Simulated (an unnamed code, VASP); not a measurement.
## MgSe: VASP beside the unnamed code

```
Mg Se
1.0
     2.42947    1.40265    4.01298
    -2.42947    1.40265    4.01298
     0.00000   -2.80531    4.01298
Mg Se
2 2
Cartesian
  0.0000 0.0000 3.0020
  0.0000 0.0000 9.0369
  0.0000 0.0000 6.0195
  0.0000 0.0000 0.0000
```

Alike in both runs: functional PBE; k mesh 4 × 4 × 4; occupations gaussian, width 0.15 eV; no spin polarisation.

The unnamed code relaxed the structure, and its values are those at the end. VASP's run is a single point on that final structure, the one shown.

|  | VASP | unnamed code |
| --- | --- | --- |
| version | VASP 6.6.1 | unnamed code |
| potentials or method | VASP PAW PBE potentials, release 64 (Mg, Se), cutoff 600 eV | scalar-relativistic, plane waves, PAW |
| valence electrons in the cell | 16 | 52 |

The unnamed code gave:

* gap on the k mesh at the Fermi level (eV): none
* pressure (GPa): 0.0
* rms of the force components (eV/Å): 0.007

Which values does VASP return?

gap on the k mesh at the Fermi level (eV): none; pressure (GPa): -0.2; rms of the force components (eV/Å): 0.007.

A gap of «none» marks a metal or a gap that the smearing closes. With one functional, cell and mesh, what is left measures potentials, basis and numerics. VASP's potentials hold 16 valence electrons a cell and the unnamed code's 52, so a difference there can come from the potentials and not from the codes.

The k mesh is coarse, so the values compare programs but aren't converged.

Cost of the runs:

- unnamed code: 36 s of wall time on 1 thread of an Intel Xeon at 2.3 GHz, started by `dft run input.yaml --threads 1 --pin off --max-ram 2304MiB --backend cpu --events-out ev --progress --plain --runs-dir out`.

Each run was timed once on a host shared with other jobs, which can slow it. The unnamed code's time covers its whole relaxation, of 10 steps. The unnamed code was a development build.
